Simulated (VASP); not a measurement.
# Na2S in VASP: a series of runs, part 2 of 2

VASP 6.6.1. The steps go on from the part before.

### Step 3. Single point, PBEsol (24.79 Å³/atom)

This run uses another cell than the first one, of 24.79 Å³/atom.

File INCAR:

```
PREC = Accurate
ENCUT = 500
EDIFF = 1E-6
ISMEAR = -1
SIGMA = 0.05
LREAL = False
LASPH = True
NELM = 120
ALGO = Normal
ISIF = 2
LWAVE = False
LCHARG = False
GGA = PS
NBANDS = 17
GGA_COMPAT = False
```

File KPOINTS:

```
Automatic mesh
0
Gamma
  7 7 7
```

File POSCAR:

```
Na2S
1.0
    0.0000000000      3.3377025742      3.3377025742
    3.3377025742      0.0000000000      3.3377025742
    3.3377025742      3.3377025742      0.0000000000
S Na
1 2
Direct
    0.0000000000      0.0000000000      0.0000000000
    0.7500000000      0.7500000000      0.7500000000
    0.2500000000      0.2500000000      0.2500000000
```

Potentials or basis: VASP PAW PBE potentials, release 64 (S, Na_pv).

The run is started by

```
$ cat potpaw_PBE.64/S/POTCAR potpaw_PBE.64/Na_pv/POTCAR > POTCAR
$ mpirun -np 1 vasp_std > vasp.out
```

OUTCAR:

```text
PREC = Accurate
   ENCUT = 500
   EDIFF = 1E-6
   ISMEAR = -1
   LREAL = False
   LASPH = True
   NELM = 120
   ISIF = 2
   GGA = PS

 ion  position               nearest neighbor table
   1  0.000  0.000  0.000-
   2  0.750  0.750  0.750-
   3  0.250  0.250  0.250-

  LATTYP: Found a face centered cubic cell.
 ALAT       =     6.6754051484

  Lattice vectors:

 A1 = (   0.0000000000,   3.3377025742,   3.3377025742)
 A2 = (   3.3377025742,   0.0000000000,   3.3377025742)
 A3 = (   3.3377025742,   3.3377025742,   0.0000000000)

Analysis of symmetry for initial positions (statically):
=====================================================================
 Subroutine PRICEL returns:
 Original cell was already a primitive cell.

 Routine SETGRP: Setting up the symmetry group for a
 face centered cubic supercell.

 Subroutine GETGRP returns: Found 48 space group operations
 (whereof 48 operations were pure point group operations)
 out of a pool of 48 trial point group operations.

The static configuration has the point symmetry O_h .

Analysis of symmetry for dynamics (positions and initial velocities):
=====================================================================
 Subroutine PRICEL returns:
 Original cell was already a primitive cell.

 Routine SETGRP: Setting up the symmetry group for a
 face centered cubic supercell.

 Subroutine GETGRP returns: Found 48 space group operations
 (whereof 48 operations were pure point group operations)
 out of a pool of 48 trial point group operations.

The dynamic configuration has the point symmetry O_h .

 Subroutine INISYM returns: Found 48 space group operations
 (whereof 48 operations are pure point group operations),
 and found     1 'primitive' translations

----------------------------------------------------------------------------------------

                                     Primitive cell

  volume of cell :      74.3657

  direct lattice vectors                    reciprocal lattice vectors
     0.000000000  3.337702574  3.337702574    -0.149803642  0.149803642  0.149803642
     3.337702574  0.000000000  3.337702574     0.149803642 -0.149803642  0.149803642
     3.337702574  3.337702574  0.000000000     0.149803642  0.149803642 -0.149803642

  length of vectors
     4.720224248  4.720224248  4.720224248     0.259467518  0.259467518  0.259467518

  position of ions in fractional coordinates (direct lattice)
     0.000000000  0.000000000  0.000000000
     0.750000000  0.750000000  0.750000000
     0.250000000  0.250000000  0.250000000

  ion indices of the primitive-cell ions
   primitive index   ion index
                 1           1
                 2           2
                 3           3

----------------------------------------------------------------------------------------

 KPOINTS: Automatic mesh

Automatic generation of k-mesh.
 Grid dimensions read from file:
 generate k-points for:    7    7    7

 Generating k-lattice:

  Cartesian coordinates                     Fractional coordinates (reciprocal lattice)
    -0.021400520  0.021400520  0.021400520     0.142857143  0.000000000  0.000000000
     0.021400520 -0.021400520  0.021400520     0.000000000  0.142857143  0.000000000
     0.021400520  0.021400520 -0.021400520     0.000000000  0.000000000  0.142857143

  Length of vectors
     0.037066788  0.037066788  0.037066788

  Shift w.r.t. Gamma in fractional coordinates (k-lattice)
     0.000000000  0.000000000  0.000000000

 Subroutine IBZKPT returns following result:
 ===========================================

 Found     20 irreducible k-points:

 Following reciprocal coordinates:
            Coordinates               Weight
  0.000000  0.000000  0.000000      1.000000
  0.142857  0.000000  0.000000      8.000000
  0.285714  0.000000  0.000000      8.000000
  0.428571  0.000000  0.000000      8.000000
  0.142857  0.142857  0.000000      6.000000
  0.285714  0.142857  0.000000     24.000000
[... 12 lines left out ...]
 -0.428571  0.428571  0.142857     24.000000
 -0.285714  0.428571  0.142857     24.000000
   k-points           NKPTS =     20   k-points in BZ     NKDIM =     20   number of bands    NBANDS=     17
   number of dos      NEDOS =    301   number of ions     NIONS =      3
   total plane-waves  NPLWV =  46656
   dimension x,y,z NGX =    36 NGY =   36 NGZ =   36
   dimension x,y,z NGXF=    72 NGYF=   72 NGZF=   72
   ions per type =               1   2
   NGX,Y,Z   is equivalent  to a cutoff of  12.68, 12.68, 12.68 a.u.
   NGXF,Y,Z  is equivalent  to a cutoff of  25.36, 25.36, 25.36 a.u.
 SYSTEM =  unknown system
   PREC   = accura    normal or accurate (medium, high low for compatibility)
   ISTART =      0    job   : 0-new  1-cont  2-samecut
   ICHARG =      2    charge: 1-file 2-atom 10-const
   ISPIN  =      1    spin polarized calculation?
   LNONCOLLINEAR =      F non collinear calculations
   LSORBIT =      F    spin-orbit coupling
   LASPH  =      T    aspherical Exc in radial PAW
   ENCUT  =  500.0 eV  36.75 Ry    6.06 a.u.   8.61  8.61  8.61*2*pi/ulx,y,z
   NELM   =    120;   NELMIN=  2; NELMDL= -5     # of ELM steps
   EDIFF  = 0.1E-05   stopping-criterion for ELM
   LREAL  =      F    real-space projection
   EDIFFG = 0.1E-04   stopping-criterion for IOM
   NSW    =      0    number of steps for IOM
   IBRION =     -1    ionic relax: 0-MD 1-quasi-New 2-CG
   NFREE  =      0    steps in history (QN), initial steepest desc. (CG)
   ISIF   =      2    stress and relaxation
   ISYM   =      2    0-nonsym 1-usesym 2-fastsym
   POTIM  = 0.5000    time-step for ionic-motion
   TEBEG  =    0.0;   TEEND  =   0.0 temperature during run
   PSTRESS=    0.0 pullay stress
   NELECT =      20.0000    total number of electrons
   NUPDOWN=      -1.0000    fix difference up-down
   EMIN   =  10.00;   EMAX   =-10.00  energy-range for DOS
   EFERMI =   0.00;   METHOD = LEGACY
   ISMEAR =    -1;   SIGMA  =   0.05  broadening in eV -4-tet -1-fermi 0-gaus
   EFERMI_NEDOS =   21; number of points for ismear=-14 and -15
   IALGO  =     38    algorithm
   IMIX   =      4    mixing-type and parameters
     AMIX     =   0.40;   BMIX     =  1.00
     AMIX_MAG =   1.60;   BMIX_MAG =  1.00
  volume/ion in A,a.u.               =      24.79       167.28
  Fermi-wavevector in a.u.,A,eV,Ry     =   1.056721  1.996914 15.193085  1.116660
  Thomas-Fermi vector in A             =   2.191968
   LORBIT       =      0    0 simple, 1 ext, 2 COOP (PROOUT), +10 PAW based schemes
   GGA     = PS    functional components
   LHFCALC =     F    Hartree Fock is set to
   AEXX    =    0.0000 exact exchange contribution
   IVDW    =     0    specifies the selected vdW correction
   LEPSILON=     F    determine dielectric tensor
   LRPA    =     F    only Hartree local field effects (RPA)
 non-spin polarized calculation
  energy-cutoff  :      500.00
  volume of cell :       74.37
 maximum number of plane-waves:      1917
   NGX = 17   NGY = 17   NGZ = 17

 number of electron      20.0000019 magnetization

 Free energy of the ion-electron system (eV)
  ---------------------------------------------------
  ext. energy  EPLUGINS =         0.00000000
  ---------------------------------------------------
  free energy    TOTEN  =       -10.34024839 eV

  energy without entropy =      -10.34024839  energy(sigma->0) =      -10.34024839

 E-fermi :   1.0358     XC(G=0):  -7.7238

 val. band max:       -0.1353968930   @ k =   0.0000   0.0000   0.0000
 cond. band min:       2.0455802387   @ k =   0.0000   0.0000   0.0000
 fundamental gap:      2.1809771316
 Fermi energy:         1.0358339159

 k-point     1 :       0.0000    0.0000    0.0000
  band No.  band energies     occupation
      1     -22.3327      2.00000
      2     -22.3327      2.00000
      3     -22.3327      2.00000
      4     -22.2875      2.00000
      5     -22.2875      2.00000
      6     -22.2875      2.00000
[... 9 lines left out ...]
     16       9.0172      0.00000
     17      10.6256      0.00000
[... 361 lines left out ...]
 k-point    20 :      -0.2857    0.4286    0.1429
  band No.  band energies     occupation
      1     -22.3488      2.00000
      2     -22.3425      2.00000
      3     -22.3188      2.00000
      4     -22.3047      2.00000
      5     -22.2824      2.00000
      6     -22.2786      2.00000
[... 9 lines left out ...]
     16       9.9735      0.00000
     17      11.9570      0.00000

------------------------ aborting loop because EDIFF is reached ----------------------------------------

  FORCE on cell =-STRESS in cart. coord.  units (eV):
  Direction    XX          YY          ZZ          XY          YZ          ZX
  --------------------------------------------------------------------------------------
  -------------------------------------------------------------------------------------
  Total       -0.9009504     -0.9009504     -0.9009504      0.0000000      0.0000000     -0.0000000
  in kB      -19.4105817    -19.4105817    -19.4105817      0.0000000      0.0000000     -0.0000000
  external PRESSURE =     -19.4105817 kB  Pullay stress =       0.0000000 kB

 VOLUME and BASIS-vectors are now :
 -----------------------------------------------------------------------------
  energy-cutoff  :      500.00
  volume of cell :       74.37
      direct lattice vectors                 reciprocal lattice vectors
     0.000000000  3.337702574  3.337702574    -0.149803642  0.149803642  0.149803642
     3.337702574  0.000000000  3.337702574     0.149803642 -0.149803642  0.149803642
     3.337702574  3.337702574  0.000000000     0.149803642  0.149803642 -0.149803642

 POSITION                                       TOTAL-FORCE (eV/Angst)
 -----------------------------------------------------------------------------------
      0.00000      0.00000      0.00000        -0.000000     -0.000000     -0.000000
      5.00655      5.00655      5.00655        -0.000000     -0.000000      0.000000
      1.66885      1.66885      1.66885         0.000000      0.000000     -0.000000
 -----------------------------------------------------------------------------------
    total drift:                                0.000000      0.000000      0.000000

  FREE ENERGIE OF THE ION-ELECTRON SYSTEM (eV)
  ---------------------------------------------------
  free  energy   TOTEN  =       -10.3402483938 eV

  energy  without entropy=      -10.3402483938  energy(sigma->0) =      -10.34024839
```

Run time: 11 s. Hardware: 1 thread of Intel Xeon 6975P-C (Granite Rapids), shared host; peak memory 0.19 GiB.

Results:

```
Free energy            : -10.3402 eV
Pressure               : -1.9 GPa
Band gap on the k mesh : 2.18 eV
```

Caveat: the PAW data sets were made with another functional, which shifts forces and pressure a little.

### Step 4. Single point, PBEsol (atoms moved at random)

File INCAR:

```
ALGO = Normal
EDIFF = 1E-6
ENCUT = 500
GGA = PS
GGA_COMPAT = False
ISIF = 2
ISMEAR = -1
LASPH = True
LCHARG = False
LREAL = False
LWAVE = False
NBANDS = 17
NELM = 120
PREC = Accurate
SIGMA = 0.05
```

File KPOINTS:

```
k-points
0
Gamma
  7 7 7
```

File POSCAR:

```
Na2S
1.0
    0.0000000000      3.2735000000      3.2735000000
    3.2735000000      0.0000000000      3.2735000000
    3.2735000000      3.2735000000      0.0000000000
S Na
1 2
Direct
    0.0024510000     -0.0041760000     -0.0004570000
    0.7428650000      0.7467610000      0.7588160000
    0.2636860000      0.2420640000      0.2423930000
```

The run is started by

```
$ cat potpaw_PBE.64/S/POTCAR potpaw_PBE.64/Na_pv/POTCAR > POTCAR
$ mpirun -np 1 vasp_std > vasp.out
```

Run time: 66 s. Hardware: 1 thread of Intel Xeon 6975P-C (Granite Rapids), shared host; peak memory 0.31 GiB.

It converged, with:

| Item | Value |
| --- | --- |
| Free energy | -10.3673 eV |
| Pressure | -0.5 GPa |
| Largest force | 0.132 eV/Å |
| Band gap on the k mesh | 2.33 eV |

Forces on the atoms (eV/Å):
```
S   -0.004  0.017 -0.003
Na  -0.098  0.017  0.079
Na   0.103 -0.033 -0.075
```

Stress tensor (GPa, compression positive):
```
-0.48 -0.15 -0.05
-0.15 -0.50  0.20
-0.05  0.20 -0.49
```

Levels at points of the mesh, in eV from the valence-band top:
```
           k point  band 8  band 9  band 10  band 11  band 12  band 13
(0.00, 0.00, 0.00)   -0.06   -0.02     0.00     2.33     7.62     7.62
```

Caveat: the cell differs from its parent crystal (atoms moved at random); the PAW data sets were made with another functional, which shifts forces and pressure a little.

### Step 5. Summary

| cell | gap on the mesh (eV) | pressure (GPa) |
| --- | --- | --- |
| a = 4.690 Å, angles 60.0°, 3 atoms, atomic positions A | 2.24 | -1.5 |
| a = 4.720 Å, angles 60.0°, 3 atoms, atomic positions A | 2.18 | -1.9 |
| a = 4.629 Å, angles 60.0°, 3 atoms, atomic positions B | 2.33 | -0.5 |

Alike in all rows: task single point; level PBEsol; potentials or basis VASP PAW PBE potentials, release 64 (S, Na_pv); no spin polarisation; k mesh 7 × 7 × 7; cutoff (eV) 500; smearing fermi-dirac 0.05 eV.

Caveats: the PAW data sets were made with another functional, which shifts forces and pressure a little.

Absolute energies hang on the potentials; compare differences alone.
